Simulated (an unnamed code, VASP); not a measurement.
**Two plane-wave programs on Mg2Cl3**

File INCAR:

```
PREC = Accurate
ENCUT = 600
EDIFF = 1E-7
ISMEAR = 0
SIGMA = 0.1
LREAL = F
LASPH = T
NELM = 80
ALGO = Normal
ISIF = 3
LWAVE = F
LCHARG = F
GGA = PE
IBRION = 2
NSW = 90
EDIFFG = -0.04
```

Contents of KPOINTS:

```
Automatic mesh
0
Gamma
  3 3 3
```

File POSCAR:

```
Mg2Cl3
1.0
    4.5460980300      2.6246909200      2.6419768800
   -4.5460980300      2.6246909200      2.6419768800
    0.0000000000     -5.2493818400      2.6419768800
Mg Cl
4 6
Direct
    0.5000000000      0.5000000000      0.0000000000
    0.0000000000      0.5000000000      0.5000000000
    0.5000000000      0.0000000000      0.5000000000
    0.0000000000      0.0000000000      0.0000000000
    0.2273139000      0.6366301800      0.2273139000
    0.2273139000      0.2273139000      0.6366301800
    0.6366301800      0.2273139000      0.2273139000
    0.7726861000      0.3633698200      0.7726861000
    0.3633698200      0.7726861000      0.7726861000
    0.7726861000      0.7726861000      0.3633698200
```

Input for the unnamed code:

```yaml
crystal:
  lattice:
    - [4.54609803, 2.62469092, 2.64197688]
    - [-4.54609803, 2.62469092, 2.64197688]
    - [0.0, -5.24938184, 2.64197688]
  atoms:
    - { symbol: Mg, position: [0.5, 0.5, 0.0] }
    - { symbol: Mg, position: [0.0, 0.5, 0.5] }
    - { symbol: Mg, position: [0.5, 0.0, 0.5] }
    - { symbol: Mg, position: [0.0, 0.0, 0.0] }
    - { symbol: Cl, position: [0.2273139, 0.63663018, 0.2273139] }
    - { symbol: Cl, position: [0.2273139, 0.2273139, 0.63663018] }
    - { symbol: Cl, position: [0.63663018, 0.2273139, 0.2273139] }
    - { symbol: Cl, position: [0.7726861, 0.36336982, 0.7726861] }
    - { symbol: Cl, position: [0.36336982, 0.7726861, 0.7726861] }
    - { symbol: Cl, position: [0.7726861, 0.7726861, 0.36336982] }
basis:
  ecutwfc: 420
kpoints:
  mp_grid: { grid: [3, 3, 3] }
hamiltonian:
  xc: pbe
scf:
  occupations: { method: gaussian, width: 0.1 }
  lower_state_search: "off"
output:
  forces: true
  stress: true
  eigenvalues: true
relax:
  adjacent_minimum: "off"
  f_tol: 0.04
  max_steps: 70
  cell: { stress_tol: 0.4 }
```

Alike in both runs: task relaxation of cell and atoms; functional PBE; k mesh 3 × 3 × 3; occupations gaussian, width 0.1 eV; no spin polarisation.

|  | VASP | unnamed code |
| --- | --- | --- |
| version | VASP 6.6.1 | unnamed code |
| potentials or method | VASP PAW PBE potentials, release 64 (Mg, Cl), cutoff 600 eV | scalar-relativistic, plane waves, PAW |
| valence electrons in the cell | 50 | 82 |

```csv
,VASP,unnamed code,unnamed code less VASP
"gap on the k mesh at the Fermi level, each at its own relaxed structure (eV)",0.86,0.86,+0.003
relaxed volume (Å³/atom),22.85,23.17,+0.315
relaxed length of the cell vector where the two differ most in proportion (Å),6.260,6.287,+0.0270
```

VASP's potentials hold 50 valence electrons a cell and the unnamed code's 82, so a difference there can come from the potentials and not from the codes.

Noted on VASP's run: the volume moved by over 15 %.

Wall times: PBE cell relaxation in the unnamed code, 20 s on one thread of Arm Neoverse V1. Each time covers all that its run computed. The hosts were shared, and the unnamed code was a development build.
